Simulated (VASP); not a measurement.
# WSe2 (r.a) in VASP: single point with r2SCAN+rVV10

Aim: the single point of WSe2 (r.a) with r2SCAN+rVV10.

Everything below comes from runs of VASP 6.6.1. Logs are shortened: lines on timing, memory, paths and dates and some standing lists are left out, and cuts for length are marked.

## (1) The cell of the first run

The cell holds a slab with vacuum, 3 atoms: a = 3.330 Å, b = 3.330 Å, c = 21.560 Å, α = 90.00°, β = 90.00°, γ = 120.00°.

## (2) Single point, r2SCAN+rVV10

File POSCAR:

```
WSe2
1.0
    3.3303547932      0.0000000000      0.0000000000
   -1.6651773966      2.8841718545      0.0000000000
    0.0000000000      0.0000000000     21.5600000000
Se W
2 1
Direct
    0.6666666667      0.3333333333      0.3441657255
    0.6666666667      0.3333333333      0.4975847619
    0.3333333333      0.6666666667      0.4208585808
```

File INCAR.step1:

```
SYSTEM = WSe2
ALGO     = Normal         ! electronic algorithm
DIPOL    = 0.5 0.5 0.421
EDIFF    = 1E-5           ! SCF threshold, eV
ENCUT    = 440            ! plane-wave cutoff, eV
GGA      = PE             ! functional
GGA_COMPAT= .False.      
IDIPOL   = 3            
ISMEAR   = 0              ! smearing method
LASPH    = .True.         ! aspherical terms in the spheres
LCHARG   = .False.        ! write CHGCAR
LDIPOL   = .True.       
LREAL    = .False.        ! projectors in reciprocal space
LWAVE    = .True.         ! write WAVECAR
NBANDS   = 20             ! bands
NELM     = 120            ! most SCF steps
NELMDL   = -8           
PREC     = Accurate       ! precision mode
SIGMA    = 0.04           ! smearing width, eV
```

File INCAR.step2:

```
SYSTEM = WSe2
ALGO     = Normal         ! electronic algorithm
BPARAM   = 11.95        
CPARAM   = 0.0093       
DIPOL    = 0.5 0.5 0.421
EDIFF    = 1E-6           ! SCF threshold, eV
ENCUT    = 440            ! plane-wave cutoff, eV
GGA_COMPAT= .False.      
IDIPOL   = 3            
ISIF     = 2              ! what is computed and relaxed
ISMEAR   = 0              ! smearing method
ISTART   = 1            
IVDW_NL  = 2            
LASPH    = .True.         ! aspherical terms in the spheres
LCHARG   = .True.         ! write CHGCAR
LDIPOL   = .True.       
LELF     = .True.         ! ELF
LMIXTAU  = .True.       
LREAL    = .False.        ! projectors in reciprocal space
LUSE_VDW = .True.       
LVACPOTAV= .True.       
LVHAR    = .True.       
LWAVE    = .False.        ! write WAVECAR
METAGGA  = R2SCAN         ! meta-GGA
NBANDS   = 20             ! bands
NELM     = 120            ! most SCF steps
PREC     = Accurate       ! precision mode
SIGMA    = 0.04           ! smearing width, eV
```

File KPOINTS:

```
k-points
0
Gamma
  12 12 1
  0 0 0
```

Potentials or basis: VASP PAW PBE potentials, release 64 (Se, W_sv).

Run with:

```
$ cat potpaw_PBE.64/Se/POTCAR potpaw_PBE.64/W_sv/POTCAR > POTCAR
$ cp INCAR.step1 INCAR
$ mpirun -np 1 vasp_std > vasp.out
$ cp INCAR.step2 INCAR
$ mpirun -np 1 vasp_std > vasp.out
```

OUTCAR:

```text
SYSTEM = WSe2
   BPARAM = 11.95
   EDIFF = 1E-6
   ENCUT = 440
   ISIF = 2
   ISMEAR = 0
   ISTART = 1
   IVDW_NL = 2
   LASPH = .True.
   LREAL = .False.
   METAGGA = R2SCAN
   NELM = 120
   PREC = Accurate

 ion  position               nearest neighbor table
   1  0.667  0.333  0.344-   3 2.54   3 2.54   3 2.54
   2  0.667  0.333  0.498-   3 2.54   3 2.54   3 2.54
   3  0.333  0.667  0.421-   1 2.54   1 2.54   1 2.54   2 2.54   2 2.54   2 2.54

  LATTYP: Found a hexagonal cell.
 ALAT       =     3.3303547932
 C/A-ratio  =     6.4737847283

  Lattice vectors:

 A1 = (   3.3303547932,   0.0000000000,   0.0000000000)
 A2 = (  -1.6651773966,   2.8841718545,   0.0000000000)
 A3 = (   0.0000000000,   0.0000000000,  21.5600000000)

Analysis of symmetry for initial positions (statically):
=====================================================================
 Subroutine PRICEL returns:
 Original cell was already a primitive cell.

 Routine SETGRP: Setting up the symmetry group for a
 hexagonal supercell.

 Subroutine GETGRP returns: Found  6 space group operations
 (whereof  6 operations were pure point group operations)
 out of a pool of 24 trial point group operations.

The static configuration has the point symmetry C_3v.

Analysis of symmetry for dynamics (positions and initial velocities):
=====================================================================
 Subroutine PRICEL returns:
 Original cell was already a primitive cell.

 Routine SETGRP: Setting up the symmetry group for a
 hexagonal supercell.

 Subroutine GETGRP returns: Found  6 space group operations
 (whereof  6 operations were pure point group operations)
 out of a pool of 24 trial point group operations.

The dynamic configuration has the point symmetry C_3v.

 Subroutine INISYM returns: Found  6 space group operations
 (whereof  6 operations are pure point group operations),
 and found     1 'primitive' translations

----------------------------------------------------------------------------------------

                                     Primitive cell

  volume of cell :     207.0906

  direct lattice vectors                    reciprocal lattice vectors
     3.330354793  0.000000000  0.000000000     0.300268308  0.173359989  0.000000000
    -1.665177397  2.884171854  0.000000000     0.000000000  0.346719977  0.000000000
[... 75 lines left out ...]
   ISPIN  =      1    spin polarized calculation?
   LNONCOLLINEAR =      F non collinear calculations
   LSORBIT =      F    spin-orbit coupling
   LASPH  =      T    aspherical Exc in radial PAW
   ENCUT  =  440.0 eV  32.34 Ry    5.69 a.u.   5.70  5.70 36.87*2*pi/ulx,y,z
   NELM   =    120;   NELMIN=  2; NELMDL=  0     # of ELM steps
   EDIFF  = 0.1E-05   stopping-criterion for ELM
   LREAL  =      F    real-space projection
[... 7 lines left out ...]
   TEBEG  =    0.0;   TEEND  =   0.0 temperature during run
   PSTRESS=    0.0 pullay stress
   NELECT =      26.0000    total number of electrons
   NUPDOWN=      -1.0000    fix difference up-down
   EMIN   =  10.00;   EMAX   =-10.00  energy-range for DOS
   EFERMI =   0.00;   METHOD = LEGACY
   ISMEAR =     0;   SIGMA  =   0.04  broadening in eV -4-tet -1-fermi 0-gaus
   EFERMI_NEDOS =   21; number of points for ismear=-14 and -15
   IALGO  =     38    algorithm
   IMIX   =      4    mixing-type and parameters
     AMIX     =   0.40;   BMIX     =  1.00
     AMIX_MAG =   1.60;   BMIX_MAG =  1.00
  volume/ion in A,a.u.               =      69.03       465.84
  Fermi-wavevector in a.u.,A,eV,Ry     =   0.819746  1.549095  9.142884  0.671983
  Thomas-Fermi vector in A             =   1.930605
   LORBIT       =      0    0 simple, 1 ext, 2 COOP (PROOUT), +10 PAW based schemes
   METAGGA = R2SCAN    functional components
   LHFCALC =     F    Hartree Fock is set to
   AEXX    =    0.0000 exact exchange contribution
   IVDW_NL    =     2    kernel type
   BPARAM     =11.9500
   IVDW    =     0    specifies the selected vdW correction
   LEPSILON=     F    determine dielectric tensor
   LRPA    =     F    only Hartree local field effects (RPA)
 non-spin polarized calculation
 Gauss-broadening in eV      SIGMA  =   0.04
  energy-cutoff  :      440.00
  volume of cell :      207.09
 maximum number of plane-waves:      4369
 NGX is ok and might be reduce to    24
   NGX = 11   NGY = 11   NGZ = 73

 number of electron      25.9999997 magnetization

 dipolmoment           0.000000      0.000000     -0.000030 electrons x Angstroem

 Free energy of the ion-electron system (eV)
  ---------------------------------------------------
  ext. energy  EPLUGINS =         0.00000000
  ---------------------------------------------------
  free energy    TOTEN  =       -81.05967805 eV

  energy without entropy =      -81.05967805  energy(sigma->0) =      -81.05967805

 E-fermi :  -1.9424     XC(G=0):  -3.7301

 val. band max:       -2.1132757656   @ k =   0.3333   0.3333   0.0000
 cond. band min:      -0.5336998988   @ k =   0.3333   0.3333   0.0000
 fundamental gap:      1.5795758667
 Fermi energy:        -1.9424306176

 k-point     1 :       0.0000    0.0000    0.0000
  band No.  band energies     occupation
      1     -78.1164      2.00000
      2     -41.6848      2.00000
      3     -41.5975      2.00000
      4     -41.5975      2.00000
      5     -17.4638      2.00000
      6     -16.0828      2.00000
[... 426 lines left out ...]
     19       4.5880      0.00000
     20       7.1609      0.00000

------------------------ aborting loop because EDIFF is reached ----------------------------------------

  FORCE on cell =-STRESS in cart. coord.  units (eV):
  Direction    XX          YY          ZZ          XY          YZ          ZX
  --------------------------------------------------------------------------------------
  -------------------------------------------------------------------------------------
  Total       -0.6430707     -0.6430707      0.2107998     -0.0000000     -0.0000000      0.0000000
  in kB       -4.9751814     -4.9751814      1.6308735     -0.0000000     -0.0000000      0.0000000
  external PRESSURE =      -2.7731631 kB  Pullay stress =       0.0000000 kB

 VOLUME and BASIS-vectors are now :
 -----------------------------------------------------------------------------
  energy-cutoff  :      440.00
  volume of cell :      207.09
      direct lattice vectors                 reciprocal lattice vectors
     3.330354793  0.000000000  0.000000000     0.300268308  0.173359989  0.000000000
    -1.665177397  2.884171854  0.000000000     0.000000000  0.346719977  0.000000000
     0.000000000  0.000000000 21.560000000     0.000000000  0.000000000  0.046382189

 POSITION                                       TOTAL-FORCE (eV/Angst)
 -----------------------------------------------------------------------------------
      1.66518      0.96139      7.42021        -0.000000      0.000000     -0.076612
      1.66518      0.96139     10.72793         0.000000     -0.000000      0.065949
     -0.00000      1.92278      9.07371        -0.000000      0.000000      0.010663
 -----------------------------------------------------------------------------------
    total drift:                                0.000000     -0.000001      0.000146

  FREE ENERGIE OF THE ION-ELECTRON SYSTEM (eV)
  ---------------------------------------------------
  free  energy   TOTEN  =       -81.0596780504 eV

  energy  without entropy=      -81.0596780504  energy(sigma->0) =      -81.05967805

 vacuum level on the upper side and lower side of the slab         3.271         3.272
```

OUTCAR.step1:

```text
SYSTEM = WSe2
   EDIFF = 1E-5
   ENCUT = 440
   GGA = PE
   ISMEAR = 0
   LASPH = .True.
   LREAL = .False.
   NELM = 120
[... 661 lines left out ...]
      1.66518      0.96139     10.72793        -0.000000     -0.000000      0.400986
     -0.00000      1.92278      9.07371        -0.000000     -0.000000      0.010541
 -----------------------------------------------------------------------------------
    total drift:                                0.000000      0.000000      0.000283

  FREE ENERGIE OF THE ION-ELECTRON SYSTEM (eV)
  ---------------------------------------------------
  free  energy   TOTEN  =       -21.6132981812 eV

  energy  without entropy=      -21.6132981812  energy(sigma->0) =      -21.61329818

 vacuum level on the upper side and lower side of the slab         3.152         3.157
```

OSZICAR.step1:

```text
N       E                     dE             d eps       ncg     rms          rms(c)
DAV:   1     0.164402214300E+03    0.16440E+03   -0.12347E+04   912   0.900E+02
DAV:   2    -0.879697306906E+01   -0.17320E+03   -0.16906E+03  1012   0.220E+02
DAV:   3    -0.224102143335E+02   -0.13613E+02   -0.13527E+02  1060   0.609E+01
[... 13 lines left out ...]
DAV:  17    -0.216131269419E+02   -0.30500E-03   -0.58813E-05   904   0.277E-02    0.106E-02
DAV:  18    -0.216131886074E+02   -0.61666E-04   -0.82389E-06   740   0.134E-02    0.520E-03
DAV:  19    -0.216132666949E+02   -0.78087E-04   -0.33532E-06   784   0.624E-03    0.419E-03
DAV:  20    -0.216132911499E+02   -0.24455E-04   -0.54409E-07   696   0.282E-03    0.905E-04
DAV:  21    -0.216132981812E+02   -0.70314E-05   -0.18308E-07   592   0.148E-03
   1 F= -.21613298E+02 E0= -.21613298E+02  d E =-.860478E-50
```

It used 1100 s of CPU time on 1 thread of AMD EPYC 7R13 Processor (Zen 3), with other jobs on the host.

What came out:

```
Free energy            : -81.0597 eV
Largest force          : 0.077 eV/Å
Band gap on the k mesh : 1.58 eV, direct
```

Forces on the atoms (eV/Å):
```
Se   0.000  0.000 -0.077
Se   0.000  0.000  0.066
W    0.000  0.000  0.011
```

Levels at points of the mesh, in eV from the valence-band top:
| k point | band 10 | band 11 | band 12 | band 13 | band 14 | band 15 | band 16 | band 17 |
| --- | --- | --- | --- | --- | --- | --- | --- | --- |
| (0.00, 0.00, 0.00) | -2.16 | -1.42 | -1.42 | -0.19 | 3.06 | 3.06 | 3.26 | 3.26 |
| (0.50, 0.00, 0.00) | -3.21 | -2.17 | -1.14 | -1.00 | 2.45 | 2.86 | 4.05 | 4.64 |

Caveat: the PAW data sets were made with another functional, which shifts forces and pressure a little; spin-orbit coupling is left out, which moves the levels of the heavy elements.
